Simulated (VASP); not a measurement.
# Cr (P6/mmm) in VASP: further runs

Runs on Cr. Level: PBEsol. Tasks: single point.

All numbers are computed with VASP 6.6.1; they aren't measurements. Logs are shortened: lines on timing, memory, paths and dates and some standing lists are left out, and cuts for length are marked.

### Step 1. The cell of the first run

The structure is hexagonal, space group P6/mmm (No. 191). Conventional cell: a = 4.070 Å, b = 4.070 Å, c = 2.197 Å, α = 90.00°, β = 90.00°, γ = 120.00°. Cr (site symmetry 6/mmm) has 14 Cr at 2.20 to 2.59 Å within 2.9 Å. Cr (site symmetry -6m2) has 11 Cr at 2.20 to 2.59 Å within 2.9 Å.

This isn't the form of Cr at room conditions, which is bcc.

### Step 2. Single point, PBEsol (10.51 Å³/atom)

Contents of INCAR:

```
ALGO = Normal
EDIFF = 1E-6
ENCUT = 520
GGA = PS
ISIF = 2
ISMEAR = -1
LASPH = T
LCHARG = F
LREAL = F
LWAVE = F
NBANDS = 25
NELM = 80
PREC = Accurate
SIGMA = 0.1
```

Contents of KPOINTS:

```
k-points
0
Gamma
  10 10 16
```

Contents of POSCAR:

```
Cr
1.0
    4.0702432050      0.0000000000      0.0000000000
   -2.0351216025      3.5249340151      0.0000000000
    0.0000000000      0.0000000000      2.1970537059
Cr
3
Direct
    0.0000000000      1.0000000000      0.0000000000
    0.3333333333      0.6666666667      0.5000000000
    0.6666666667      0.3333333333      0.5000000000
```

Potentials or basis: VASP PAW PBE potentials, release 64 (Cr_pv).

On the command line:

```console
$ cat potpaw_PBE.64/Cr_pv/POTCAR > POTCAR
$ mpirun -np 1 vasp_std > vasp.out
```

OUTCAR:

```text
EDIFF = 1E-6
   ENCUT = 520
   GGA = PS
   ISIF = 2
   ISMEAR = -1
   LASPH = T
   LREAL = F
   NELM = 80
   PREC = Accurate

 ion  position               nearest neighbor table
   1  0.000  0.000  0.000-   2 2.59   3 2.59   2 2.59   3 2.59   2 2.59   2 2.59   3 2.59   3 2.59
                             3 2.59   3 2.59   2 2.59   2 2.59
   2  0.333  0.667  0.500-   3 2.35   3 2.35   3 2.35   1 2.59   1 2.59   1 2.59   1 2.59   1 2.59
                             1 2.59
   3  0.667  0.333  0.500-   2 2.35   2 2.35   2 2.35   1 2.59   1 2.59   1 2.59   1 2.59   1 2.59
                             1 2.59

  LATTYP: Found a hexagonal cell.
 ALAT       =     4.0702432050
 C/A-ratio  =     0.5397843803

  Lattice vectors:

 A1 = (   4.0702432050,   0.0000000000,   0.0000000000)
 A2 = (  -2.0351216025,   3.5249340151,   0.0000000000)
 A3 = (   0.0000000000,   0.0000000000,   2.1970537059)

Analysis of symmetry for initial positions (statically):
=====================================================================
 Subroutine PRICEL returns:
 Original cell was already a primitive cell.

 Routine SETGRP: Setting up the symmetry group for a
 hexagonal supercell.

 Subroutine GETGRP returns: Found 24 space group operations
 (whereof 24 operations were pure point group operations)
 out of a pool of 24 trial point group operations.

The static configuration has the point symmetry D_6h.

Analysis of symmetry for dynamics (positions and initial velocities):
=====================================================================
 Subroutine PRICEL returns:
 Original cell was already a primitive cell.

 Routine SETGRP: Setting up the symmetry group for a
 hexagonal supercell.

 Subroutine GETGRP returns: Found 24 space group operations
 (whereof 24 operations were pure point group operations)
 out of a pool of 24 trial point group operations.

The dynamic configuration has the point symmetry D_6h.

 Subroutine INISYM returns: Found 24 space group operations
 (whereof 24 operations are pure point group operations),
 and found     1 'primitive' translations

----------------------------------------------------------------------------------------

                                     Primitive cell

  volume of cell :      31.5219

  direct lattice vectors                    reciprocal lattice vectors
     4.070243205  0.000000000  0.000000000     0.245685565  0.141846627  0.000000000
    -2.035121602  3.524934015  0.000000000     0.000000000  0.283693254  0.000000000
     0.000000000  0.000000000  2.197053706     0.000000000  0.000000000  0.455155009

  length of vectors
     4.070243205  4.070243205  2.197053706     0.283693254  0.283693254  0.455155009

  position of ions in fractional coordinates (direct lattice)
     0.000000000  0.000000000  0.000000000
     0.333333333  0.666666667  0.500000000
     0.666666667  0.333333333  0.500000000

  ion indices of the primitive-cell ions
   primitive index   ion index
                 1           1
                 2           2
                 3           3

----------------------------------------------------------------------------------------

 KPOINTS: k-points

Automatic generation of k-mesh.
 Grid dimensions read from file:
 generate k-points for:   10   10   16

 Generating k-lattice:

  Cartesian coordinates                     Fractional coordinates (reciprocal lattice)
     0.024568556  0.014184663  0.000000000     0.100000000 -0.000000000  0.000000000
     0.000000000  0.028369325  0.000000000     0.000000000  0.100000000  0.000000000
     0.000000000  0.000000000  0.028447188     0.000000000  0.000000000  0.062500000

  Length of vectors
     0.028369325  0.028369325  0.028447188

  Shift w.r.t. Gamma in fractional coordinates (k-lattice)
     0.000000000  0.000000000  0.000000000

 Subroutine IBZKPT returns following result:
 ===========================================

 Found    126 irreducible k-points:

 Following reciprocal coordinates:
            Coordinates               Weight
  0.000000  0.000000  0.000000      1.000000
  0.100000 -0.000000  0.000000      6.000000
  0.200000 -0.000000  0.000000      6.000000
  0.300000  0.000000  0.000000      6.000000
  0.400000  0.000000  0.000000      6.000000
  0.500000  0.000000  0.000000      3.000000
[... 16 lines left out ...]
  0.300000  0.100000  0.062500     24.000000
  0.400000  0.100000  0.062500     24.000000
 [... further k-points ...]
   k-points           NKPTS =    126   k-points in BZ     NKDIM =    126   number of bands    NBANDS=     25
   number of dos      NEDOS =    301   number of ions     NIONS =      3
   total plane-waves  NPLWV =  14400
   dimension x,y,z NGX =    30 NGY =   30 NGZ =   16
   dimension x,y,z NGXF=    60 NGYF=   60 NGZF=   32
   ions per type =               3
   NGX,Y,Z   is equivalent  to a cutoff of  12.25, 12.25, 12.11 a.u.
   NGXF,Y,Z  is equivalent  to a cutoff of  24.51, 24.51, 24.21 a.u.
 SYSTEM =  unknown system
   PREC   = accura    normal or accurate (medium, high low for compatibility)
   ISTART =      0    job   : 0-new  1-cont  2-samecut
   ICHARG =      2    charge: 1-file 2-atom 10-const
   ISPIN  =      1    spin polarized calculation?
   LNONCOLLINEAR =      F non collinear calculations
   LSORBIT =      F    spin-orbit coupling
   LASPH  =      T    aspherical Exc in radial PAW
   ENCUT  =  520.0 eV  38.22 Ry    6.18 a.u.   7.57  7.57  4.09*2*pi/ulx,y,z
   NELM   =     80;   NELMIN=  2; NELMDL= -5     # of ELM steps
   EDIFF  = 0.1E-05   stopping-criterion for ELM
   LREAL  =      F    real-space projection
[... 7 lines left out ...]
   TEBEG  =    0.0;   TEEND  =   0.0 temperature during run
   PSTRESS=    0.0 pullay stress
   NELECT =      36.0000    total number of electrons
   NUPDOWN=      -1.0000    fix difference up-down
   EMIN   =  10.00;   EMAX   =-10.00  energy-range for DOS
   EFERMI =   0.00;   METHOD = LEGACY
   ISMEAR =    -1;   SIGMA  =   0.10  broadening in eV -4-tet -1-fermi 0-gaus
   EFERMI_NEDOS =   21; number of points for ismear=-14 and -15
   IALGO  =     38    algorithm
   IMIX   =      4    mixing-type and parameters
     AMIX     =   0.40;   BMIX     =  1.00
     AMIX_MAG =   1.60;   BMIX_MAG =  1.00
  volume/ion in A,a.u.               =      10.51        70.91
  Fermi-wavevector in a.u.,A,eV,Ry     =   1.711217  3.233731 39.841428  2.928262
  Thomas-Fermi vector in A             =   2.789372
   LORBIT       =      0    0 simple, 1 ext, 2 COOP (PROOUT), +10 PAW based schemes
   GGA     = PS    functional components
   LHFCALC =     F    Hartree Fock is set to
   AEXX    =    0.0000 exact exchange contribution
   IVDW    =     0    specifies the selected vdW correction
   LEPSILON=     F    determine dielectric tensor
   LRPA    =     F    only Hartree local field effects (RPA)
 non-spin polarized calculation
  energy-cutoff  :      520.00
  volume of cell :       31.52
 maximum number of plane-waves:       866
   NGX = 15   NGY = 15   NGZ =  9

 number of electron      36.0000001 magnetization

 Free energy of the ion-electron system (eV)
  ---------------------------------------------------
  ext. energy  EPLUGINS =         0.00000000
  ---------------------------------------------------
  free energy    TOTEN  =       -29.55091275 eV

  energy without entropy =      -29.41502374  energy(sigma->0) =      -29.48296825

 E-fermi :  12.1549     XC(G=0): -14.3657

 val. band max:       12.1545695976   @ k =   0.1000   0.1000   0.4375
 cond. band min:      12.1621590882   @ k =   0.2000  -0.0000   0.1250
 fundamental gap:      0.0075894907
 Fermi energy:        12.1549133641

 k-point     1 :       0.0000    0.0000    0.0000
  band No.  band energies     occupation
      1     -30.9450      2.00000
      2     -30.9450      2.00000
      3     -30.8766      2.00000
      4     -30.8766      2.00000
      5     -30.1209      2.00000
      6     -30.1209      2.00000
[... 17 lines left out ...]
     24      15.2533      0.00000
     25      15.2533      0.00000

 k-point     2 :       0.1000   -0.0000    0.0000
  band No.  band energies     occupation
      1     -31.0242      2.00000
      2     -31.0068      2.00000
      3     -30.7908      2.00000
      4     -30.7804      2.00000
      5     -30.1567      2.00000
      6     -30.1269      2.00000
[... 17 lines left out ...]
     24      15.1658      0.00000
     25      15.2381      0.00000

 k-point     3 :       0.2000   -0.0000    0.0000
  band No.  band energies     occupation
      1     -31.1157      2.00000
      2     -31.0422      2.00000
      3     -30.6802      2.00000
      4     -30.6506      2.00000
      5     -30.2545      2.00000
      6     -30.1442      2.00000
[... 17 lines left out ...]
     24      14.9249      0.00000
     25      15.1918      0.00000

 k-point     4 :       0.3000    0.0000    0.0000
  band No.  band energies     occupation
      1     -31.1874      2.00000
      2     -31.0171      2.00000
      3     -30.5793      2.00000
      4     -30.5628      2.00000
      5     -30.3716      2.00000
      6     -30.1713      2.00000
[... 17 lines left out ...]
     24      14.6044      0.00000
     25      15.1127      0.00000
[... 477 lines left out ...]
 k-point    22 :       0.2000    0.1000    0.0625
  band No.  band energies     occupation
      1     -31.1260      2.00000
      2     -31.0512      2.00000
      3     -30.6057      2.00000
      4     -30.5736      2.00000
      5     -30.3353      2.00000
      6     -30.1533      2.00000
[... 17 lines left out ...]
     24      14.5595      0.00000
     25      15.0247      0.00000

 k-point    23 :       0.3000    0.1000    0.0625
  band No.  band energies     occupation
      1     -31.1778      2.00000
      2     -30.9952      2.00000
      3     -30.6017      2.00000
      4     -30.4997      2.00000
      5     -30.3955      2.00000
      6     -30.1778      2.00000
[... 17 lines left out ...]
     24      14.6049      0.00000
     25      14.9230      0.00000

 k-point    24 :       0.4000    0.1000    0.0625
  band No.  band energies     occupation
      1     -31.2055      2.00000
      2     -30.8851      2.00000
      3     -30.7387      2.00000
      4     -30.4542      2.00000
      5     -30.3674      2.00000
      6     -30.1979      2.00000
[... 17 lines left out ...]
     24      14.7723      0.00000
     25      14.8777      0.00000

 [... further k-points ...]

------------------------ aborting loop because EDIFF is reached ----------------------------------------

  FORCE on cell =-STRESS in cart. coord.  units (eV):
  Direction    XX          YY          ZZ          XY          YZ          ZX
  --------------------------------------------------------------------------------------
  -------------------------------------------------------------------------------------
  Total        4.8024425      4.8024425      5.3786297      0.0000000     -0.0000000      0.0000000
  in kB      244.0960362    244.0960362    273.3821811      0.0000000     -0.0000000      0.0000000
  external PRESSURE =     253.8580845 kB  Pullay stress =       0.0000000 kB

 VOLUME and BASIS-vectors are now :
 -----------------------------------------------------------------------------
  energy-cutoff  :      520.00
  volume of cell :       31.52
      direct lattice vectors                 reciprocal lattice vectors
     4.070243205  0.000000000  0.000000000     0.245685565  0.141846627  0.000000000
    -2.035121602  3.524934015  0.000000000     0.000000000  0.283693254  0.000000000
     0.000000000  0.000000000  2.197053706     0.000000000  0.000000000  0.455155009

 POSITION                                       TOTAL-FORCE (eV/Angst)
 -----------------------------------------------------------------------------------
      0.00000      0.00000      0.00000        -0.000000      0.000000      0.000000
     -0.00000      2.34996      1.09853         0.000000     -0.000000      0.000000
      2.03512      1.17498      1.09853        -0.000000      0.000000      0.000000
 -----------------------------------------------------------------------------------
    total drift:                               -0.000000      0.000000      0.000000

  FREE ENERGIE OF THE ION-ELECTRON SYSTEM (eV)
  ---------------------------------------------------
  free  energy   TOTEN  =       -29.5509127517 eV

  energy  without entropy=      -29.4150237449  energy(sigma->0) =      -29.48296825
```

It took 39 s on 1 thread of AMD EPYC 9R45 (Zen 5), shared host; peak memory 0.16 GiB.

Results:

* Free energy: -29.5509 eV
* Pressure: 25.4 GPa
* Band gap on the k mesh: zero (bands 18 and 19 overlap by 1.10 eV)

Levels at points of the mesh, in eV from the Fermi level:
```tsv
k point	band 16	band 17	band 18	band 19	band 20	band 21
(0.00, 0.00, 0.00)	-2.34	-2.12	-0.43	-0.43	1.51	1.51
(0.50, 0.00, 0.00)	-2.07	-1.96	0.67	0.84	1.59	1.67
(0.00, 0.00, 0.50)	-1.13	-1.13	0.09	0.09	1.81	1.81
(0.50, 0.00, 0.50)	-1.57	-0.20	-0.15	1.01	1.21	1.78
```

Caveat: the cell stands under pressure; the PAW data sets were made with another functional, which shifts forces and pressure a little; the run has no spin polarisation. Spin polarisation is off, so any magnetic state and its effect on volume and gap are missing.

[end of part 1 of 2]
